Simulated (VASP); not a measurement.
A run of VASP 6.6.1 is set up as follows.

File INCAR:

```
SYSTEM = Be7S
PREC     = Accurate       ! precision mode
ENCUT    = 600            ! plane-wave cutoff, eV
EDIFF    = 1E-7           ! SCF threshold, eV
ISMEAR   = 0              ! smearing method
SIGMA    = 0.1            ! smearing width, eV
LREAL    = .False.        ! projectors in reciprocal space
LASPH    = .True.         ! aspherical terms in the spheres
NELM     = 120            ! most SCF steps
ALGO     = Normal         ! electronic algorithm
ISIF     = 4              ! what is computed and relaxed
LWAVE    = .False.        ! write WAVECAR
LCHARG   = .False.        ! write CHGCAR
GGA      = PE             ! functional
IBRION   = 2              ! ionic algorithm
NSW      = 50             ! ionic steps
EDIFFG   = -0.01          ! ionic threshold
GGA_COMPAT= .False.      
NELMIN   = 4
```

Contents of KPOINTS:

```
Automatic mesh
0
Gamma
  6 10 10
  0 0 0
```

File POSCAR:

```
Be7S
1.0
    6.9080955109      0.0000000000      0.0000000000
    0.0000000000      2.2286590358      2.7050218647
    0.0000000000     -2.2286590358      2.7050218647
Be S
7 1
Direct
    0.5000000000      0.7639567098      0.7639567098
    0.5000000000      0.2191801774      0.2191801774
    0.6991874675      0.7323845735      0.2514127678
    0.3008125325      0.7323845735      0.2514127678
    0.3008125325      0.2514127678      0.7323845735
    0.6991874675      0.2514127678      0.7323845735
    0.0000000000      0.5781794189      0.5781794189
    0.0000000000      0.9710345868      0.9710345868
```

Potentials or basis: VASP PAW PBE potentials, release 64 (Be, S).

Run with:

```bash
$ cat potpaw_PBE.64/Be/POTCAR potpaw_PBE.64/S/POTCAR > POTCAR
$ mpirun -np 1 vasp_std > vasp.out
```

Q: Predict the band gap on the k mesh.

A: Zero (bands 10 and 11 overlap by 2.97 eV).

Forces in eV/Å, atoms in the order of the input:
```
Be   0.000  0.000  0.004
Be   0.000  0.000 -0.005
Be  -0.002 -0.003  0.000
Be   0.002 -0.003  0.000
Be   0.002  0.003  0.000
Be  -0.002  0.003  0.000
Be   0.000  0.000 -0.001
S    0.000  0.000  0.004
```

Cost: the PBE cell relaxation behind this (8 atoms in its input) took 7.9 min on one MPI rank of virtual AMD Turin. The host was shared with other jobs, which can slow a run.
